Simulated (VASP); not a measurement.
# SnGe2 (P-3m1) in VASP: single point with PBE

Aim: the single point of SnGe2 with PBE.

Everything below comes from runs of VASP 6.6.1. Logs are shortened: lines on timing, memory, paths and dates and some standing lists are left out, and cuts for length are marked.

## Step 1: The cell of the first run

It takes space group P-3m1 (No. 164, trigonal). Conventional cell: a = 4.242 Å, b = 4.242 Å, c = 10.358 Å, α = 90.00°, β = 90.00°, γ = 120.00°. Within 3.2 Å of Ge (site symmetry 3m) lie 1 Ge at 2.45 Å and 3 Sn at 2.62 Å. Within 3.4 Å of Ge (site symmetry 3m) lie 3 Ge at 2.56 Å and 1 Sn at 2.66 Å. Sn (site symmetry 3m) has 4 Ge at 2.62 to 2.66 Å within 3.5 Å.

## Step 2: Single point, PBE

INCAR

```
PREC = Accurate ; ENCUT = 520
EDIFF = 1E-6 ; ISMEAR = -1
SIGMA = 0.02 ; LREAL = False
LASPH = True ; NELM = 60
ALGO = Normal ; ISIF = 2
LWAVE = False ; LCHARG = False
GGA = PE ; NBANDS = 51
```

KPOINTS

```
regular mesh
0
Gamma
  12 12 4
```

POSCAR

```
SnGe2
1.0
    4.2416974349      0.0000000000      0.0000000000
   -2.1208487175      3.6734177338      0.0000000000
    0.0000000000      0.0000000000     10.3577214526
Ge Sn
4 2
Direct
    0.0000000000      0.0000000000      0.8818589602
    0.6666666667      0.3333333333      0.5355174597
    0.3333333333      0.6666666667      0.4644825403
    0.0000000000      0.0000000000      0.1181410398
    0.3333333333      0.6666666667      0.2080188594
    0.6666666667      0.3333333333      0.7919811406
```

Potentials or basis: VASP PAW PBE potentials, release 64 (Ge_d, Sn_d).

The run is started by

```sh
$ cat potpaw_PBE.64/Ge_d/POTCAR potpaw_PBE.64/Sn_d/POTCAR > POTCAR
$ mpirun -np 1 vasp_std > vasp.out
```

OUTCAR:

```text
PREC = Accurate
   ENCUT = 520
   EDIFF = 1E-6
   ISMEAR = -1
   LREAL = False
   LASPH = True
   NELM = 60
   ISIF = 2
   GGA = PE

 ion  position               nearest neighbor table
   1  0.000  0.000  0.882-   4 2.45   6 2.62   6 2.62   6 2.62
   2  0.667  0.333  0.536-   3 2.56   3 2.56   3 2.56   6 2.66
   3  0.333  0.667  0.464-   2 2.56   2 2.56   2 2.56   5 2.66
   4  0.000  0.000  0.118-   1 2.45   5 2.62   5 2.62   5 2.62
   5  0.333  0.667  0.208-   4 2.62   4 2.62   4 2.62   3 2.66
   6  0.667  0.333  0.792-   1 2.62   1 2.62   1 2.62   2 2.66

  LATTYP: Found a hexagonal cell.
 ALAT       =     4.2416974349
 C/A-ratio  =     2.4418812543

  Lattice vectors:

 A1 = (   4.2416974349,   0.0000000000,   0.0000000000)
 A2 = (  -2.1208487175,   3.6734177338,   0.0000000000)
 A3 = (   0.0000000000,   0.0000000000,  10.3577214526)

Analysis of symmetry for initial positions (statically):
=====================================================================
 Subroutine PRICEL returns:
 Original cell was already a primitive cell.

 Routine SETGRP: Setting up the symmetry group for a
 hexagonal supercell.

 Subroutine GETGRP returns: Found 12 space group operations
 (whereof 12 operations were pure point group operations)
 out of a pool of 24 trial point group operations.

The static configuration has the point symmetry D_3d.

Analysis of symmetry for dynamics (positions and initial velocities):
=====================================================================
 Subroutine PRICEL returns:
 Original cell was already a primitive cell.

 Routine SETGRP: Setting up the symmetry group for a
 hexagonal supercell.

 Subroutine GETGRP returns: Found 12 space group operations
 (whereof 12 operations were pure point group operations)
 out of a pool of 24 trial point group operations.

The dynamic configuration has the point symmetry D_3d.

 Subroutine INISYM returns: Found 12 space group operations
 (whereof 12 operations are pure point group operations),
 and found     1 'primitive' translations

----------------------------------------------------------------------------------------

                                     Primitive cell

  volume of cell :     161.3891

  direct lattice vectors                    reciprocal lattice vectors
     4.241697435  0.000000000  0.000000000     0.235754675  0.136113025  0.000000000
[... 90 lines left out ...]
   LSORBIT =      F    spin-orbit coupling
   LASPH  =      T    aspherical Exc in radial PAW
   ENCUT  =  520.0 eV  38.22 Ry    6.18 a.u.   7.89  7.89 19.26*2*pi/ulx,y,z
   NELM   =     60;   NELMIN=  2; NELMDL= -5     # of ELM steps
   EDIFF  = 0.1E-05   stopping-criterion for ELM
   LREAL  =      F    real-space projection
   EDIFFG = 0.1E-04   stopping-criterion for IOM
   NSW    =      0    number of steps for IOM
   IBRION =     -1    ionic relax: 0-MD 1-quasi-New 2-CG
   NFREE  =      0    steps in history (QN), initial steepest desc. (CG)
   ISIF   =      2    stress and relaxation
   ISYM   =      2    0-nonsym 1-usesym 2-fastsym
   POTIM  = 0.5000    time-step for ionic-motion
   TEBEG  =    0.0;   TEEND  =   0.0 temperature during run
   PSTRESS=    0.0 pullay stress
   NELECT =      84.0000    total number of electrons
   NUPDOWN=      -1.0000    fix difference up-down
   EMIN   =  10.00;   EMAX   =-10.00  energy-range for DOS
   EFERMI =   0.00;   METHOD = LEGACY
   ISMEAR =    -1;   SIGMA  =   0.02  broadening in eV -4-tet -1-fermi 0-gaus
   EFERMI_NEDOS =   21; number of points for ismear=-14 and -15
   IALGO  =     38    algorithm
   IMIX   =      4    mixing-type and parameters
     AMIX     =   0.40;   BMIX     =  1.00
     AMIX_MAG =   1.60;   BMIX_MAG =  1.00
  volume/ion in A,a.u.               =      26.90       181.52
  Fermi-wavevector in a.u.,A,eV,Ry     =   1.316871  2.488525 23.594527  1.734149
  Thomas-Fermi vector in A             =   2.446952
   LORBIT       =      0    0 simple, 1 ext, 2 COOP (PROOUT), +10 PAW based schemes
   GGA     = PE    functional components
[... 5 lines left out ...]
 non-spin polarized calculation
  energy-cutoff  :      520.00
  volume of cell :      161.39
 maximum number of plane-waves:      4377
   NGX = 15   NGY = 15   NGZ = 39

 number of electron      84.0000027 magnetization

 Free energy of the ion-electron system (eV)
  ---------------------------------------------------
  ext. energy  EPLUGINS =         0.00000000
  ---------------------------------------------------
  free energy    TOTEN  =       -25.42179614 eV

  energy without entropy =      -25.42092318  energy(sigma->0) =      -25.42135966

 E-fermi :   5.1560     XC(G=0):  -9.4256

 val. band max:        5.1381260424   @ k =   0.0000   0.0000   0.0000
 cond. band min:       5.1634064009   @ k =   0.4167   0.0000   0.5000
 fundamental gap:      0.0252803585
 Fermi energy:         5.1560087301

 k-point     1 :       0.0000    0.0000    0.0000
  band No.  band energies     occupation
      1     -19.8003      2.00000
      2     -19.8003      2.00000
      3     -19.7544      2.00000
      4     -19.7544      2.00000
      5     -19.7345      2.00000
      6     -19.6920      2.00000
[... 1285 lines left out ...]
     50       9.1945      0.00000
     51       9.3299      0.00000

 [... further k-points ...]

------------------------ aborting loop because EDIFF is reached ----------------------------------------

  FORCE on cell =-STRESS in cart. coord.  units (eV):
  Direction    XX          YY          ZZ          XY          YZ          ZX
  --------------------------------------------------------------------------------------
  -------------------------------------------------------------------------------------
  Total        2.0318740      2.0318740      2.6097456     -0.0000000     -0.0000000      0.0000000
  in kB       20.1712640     20.1712640     25.9080380     -0.0000000     -0.0000000      0.0000000
  external PRESSURE =      22.0835220 kB  Pullay stress =       0.0000000 kB

 VOLUME and BASIS-vectors are now :
 -----------------------------------------------------------------------------
  energy-cutoff  :      520.00
  volume of cell :      161.39
      direct lattice vectors                 reciprocal lattice vectors
     4.241697435  0.000000000  0.000000000     0.235754675  0.136113025  0.000000000
    -2.120848717  3.673417734  0.000000000     0.000000000  0.272226050  0.000000000
     0.000000000  0.000000000 10.357721453     0.000000000  0.000000000  0.096546331

 POSITION                                       TOTAL-FORCE (eV/Angst)
 -----------------------------------------------------------------------------------
      0.00000      0.00000      9.13405        -0.000000      0.000000     -0.051074
      2.12085      1.22447      5.54674        -0.000000      0.000000      0.053325
     -0.00000      2.44895      4.81098         0.000000     -0.000000     -0.053325
      0.00000      0.00000      1.22367         0.000000     -0.000000      0.051074
     -0.00000      2.44895      2.15460        -0.000000      0.000000      0.013149
      2.12085      1.22447      8.20312        -0.000000     -0.000000     -0.013149
 -----------------------------------------------------------------------------------
    total drift:                               -0.000000      0.000000     -0.000000

  FREE ENERGIE OF THE ION-ELECTRON SYSTEM (eV)
  ---------------------------------------------------
  free  energy   TOTEN  =       -25.4217961420 eV

  energy  without entropy=      -25.4209231841  energy(sigma->0) =      -25.42135966
```

OSZICAR:

```text
N       E                     dE             d eps       ncg     rms          rms(c)
DAV:   1     0.923253789827E+03    0.92325E+03   -0.41144E+04  8035   0.386E+03
DAV:   2     0.177057354892E+03   -0.74620E+03   -0.72560E+03  7038   0.964E+02
DAV:   3    -0.987669018358E+01   -0.18693E+03   -0.18384E+03  7402   0.271E+02
DAV:   4    -0.252814784658E+02   -0.15405E+02   -0.15284E+02  8254   0.880E+01
DAV:   5    -0.257101119893E+02   -0.42863E+00   -0.42789E+00  7927   0.163E+01    0.556E+00
DAV:   6    -0.254903745246E+02    0.21974E+00   -0.30193E-01 10061   0.426E+00    0.321E+00
DAV:   7    -0.254165533427E+02    0.73821E-01   -0.28642E-01  8109   0.301E+00    0.460E-01
DAV:   8    -0.254193785832E+02   -0.28252E-02   -0.42041E-02  8024   0.194E+00    0.200E-01
DAV:   9    -0.254209536419E+02   -0.15751E-02   -0.60234E-03  8153   0.488E-01    0.987E-02
DAV:  10    -0.254216431024E+02   -0.68946E-03   -0.98262E-04  9959   0.145E-01    0.351E-02
DAV:  11    -0.254217838984E+02   -0.14080E-03   -0.19586E-04  7784   0.918E-02    0.111E-02
DAV:  12    -0.254217920715E+02   -0.81731E-05   -0.20949E-05  7486   0.294E-02    0.431E-03
DAV:  13    -0.254217958961E+02   -0.38247E-05   -0.90340E-06  6026   0.112E-02    0.199E-03
DAV:  14    -0.254217961420E+02   -0.24590E-06   -0.62951E-07  4953   0.742E-03
   1 F= -.25421796E+02 E0= -.25421360E+02  d E =-.872958E-03
```

It took 7.6 min on 1 thread of Intel Xeon Platinum 8259CL at 2.50GHz (Skylake/Cascade Lake), shared host; peak memory 0.56 GiB.

Results:

```yaml
Free_energy: -25.4218 eV
Pressure: 2.2 GPa
Largest_force: 0.053 eV/Å
Band_gap_on_the_k_mesh: zero (bands 42 and 43 overlap by 0.26 eV)
```

Forces in eV/Å, atoms in the order of the input:
```
Ge   0.000  0.000 -0.051
Ge   0.000  0.000  0.053
Ge   0.000  0.000 -0.053
Ge   0.000  0.000  0.051
Sn   0.000  0.000  0.013
Sn   0.000  0.000 -0.013
```

Levels at points of the mesh, in eV from the Fermi level:
| k point | band 39 | band 40 | band 41 | band 42 | band 43 | band 44 | band 45 | band 46 |
| --- | --- | --- | --- | --- | --- | --- | --- | --- |
| (0.00, 0.00, 0.00) | -1.00 | -1.00 | -0.02 | 0.14 | 0.14 | 0.36 | 0.43 | 2.31 |
| (0.50, 0.00, 0.00) | -2.76 | -2.72 | -2.02 | -1.53 | 0.59 | 0.75 | 1.20 | 1.75 |
| (0.00, 0.00, 0.50) | -0.76 | -0.76 | -0.56 | -0.12 | -0.12 | 0.46 | 1.27 | 2.74 |
| (0.50, 0.00, 0.50) | -2.68 | -2.44 | -1.30 | -1.21 | -0.12 | 0.93 | 1.11 | 2.45 |

Caveat: semilocal functionals underestimate gaps, so a narrow gap can read as zero; spin-orbit coupling is left out, which moves the levels of the heavy elements.
